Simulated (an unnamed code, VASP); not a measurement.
# HPt6 in VASP and in the unnamed code

```
Pt H
1.0
     5.61458    0.00000    0.00000
    -2.80729    4.86237    0.00000
     0.00000    0.00000   22.61974
Pt H
12 2
Direct
  0.33333 0.16667 0.17684
  0.33333 0.66667 0.17684
  0.83333 0.16667 0.17684
  0.83333 0.66667 0.17684
  0.16667 0.33333 0.27896
  0.16667 0.83333 0.27896
  0.66667 0.33333 0.27896
  0.66667 0.83333 0.27896
  0.00000 0.00000 0.38107
  0.00000 0.50000 0.38107
  0.50000 0.00000 0.38107
  0.50000 0.50000 0.38107
  0.21144 0.42288 0.54022
  0.28856 0.57712 0.54022
```

Alike in both runs: task single point; functional PBE; k mesh 6 × 6 × 1; occupations gaussian, width 0.1 eV; no spin polarisation.

|  | VASP | unnamed code |
| --- | --- | --- |
| version | VASP 6.6.1 | unnamed code |
| potentials or method | VASP PAW PBE potentials, release 64 (Pt, H) | scalar-relativistic, plane waves, PAW |
| plane-wave cutoff (eV) | 520 | 420 |
| valence electrons in the cell | 122 | 218 |

```csv
,VASP,unnamed code,unnamed code less VASP
gap on the k mesh at the Fermi level (eV),none,none,-
rms of the force components (eV/Å),0.008,0.006,-0.0025
```

Atom by atom the forces differ by 0.010 eV/Å (rms over components). A gap of «none» marks a metal or a gap that the smearing closes. VASP's potentials hold 122 valence electrons a cell and the unnamed code's 218, so a difference there can come from the potentials and not from the codes.

Spin-orbit coupling is off throughout.

Run times:

|  | VASP | unnamed code |
| --- | --- | --- |
| wall time | not given | 26 s |
| run on | 1 core | 4 threads |
| processor | Intel Xeon 8259CL | Arm Neoverse V1 |
| launch command | `mpirun -np 1 vasp_std > vasp.out` | `dft run input.yaml --threads 4 --pin off --max-ram 12288MiB --backend cpu --events-out ev --progress --plain --runs-dir out` |

Each run was timed once on a host shared with other jobs, which can slow it. A run may also have computed things that aren't shown. The unnamed code was a development build.
